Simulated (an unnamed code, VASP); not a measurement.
Two plane-wave programs on AlCu3

```xyz
4
Lattice="0.1208 3.0207 3.0207 3.0207 0.1208 3.0207 3.0207 3.0207 0.1208" Properties=species:S:1:pos:R:3 pbc="T T T"
Al    0.0000    0.0000    0.0000
Cu    3.0811    3.0811    3.0811
Cu    1.5406    1.5406    1.5406
Cu    4.6217    4.6217    4.6217
```

Alike in both runs: task single point; functional LDA; k mesh 14 × 14 × 14; occupations gaussian, width 0.15 eV; no spin polarisation.

```csv
,VASP,unnamed code
version,VASP 6.6.1,unnamed code
potentials or method,"VASP PAW LDA potentials, release 64 (Al, Cu)","scalar-relativistic, plane waves, PAW"
plane-wave cutoff (eV),520,520
valence electrons in the cell,36,60
```

|  | VASP | unnamed code | unnamed code less VASP |
| --- | --- | --- | --- |
| gap on the k mesh at the Fermi level (eV) | none | none | - |
| pressure (GPa) | -13.1 | -13.9 | -0.79 |
| traceless stress, the component that is largest in VASP (GPa) | -2.83 | -2.80 | +0.028 |
| rms of the force components (eV/Å) | 0.005 | 0.005 | -0.0001 |

The unnamed code warns that its potentials were made for another functional, while VASP's fit it. LDA's correlation is that of Perdew and Zunger in VASP and of Perdew and Wang (1992) in the unnamed code. Atom by atom the forces differ by 0.000 eV/Å (rms over components). A gap of «none» marks a metal or a gap that the smearing closes. VASP's potentials hold 36 valence electrons a cell and the unnamed code's 60, so a difference there can come from the potentials and not from the codes.

Cost of the runs:

|  | VASP | unnamed code |
| --- | --- | --- |
| wall time | not given | 51 s |
| run on | 1 core | 2 threads |
| processor | Intel Xeon Platinum 8488C (Sapphire Rapids) | Arm Neoverse N1 |
| launch command | `mpirun -np 1 vasp_std > vasp.out` | `dft run input.yaml --threads 2 --pin off --max-ram 4096MiB --backend cpu --events-out ev --progress --plain --runs-dir out` |

Each time is that of a single run on a shared host, so it is rough. A run may also have computed things that aren't shown. The unnamed code was a development build.
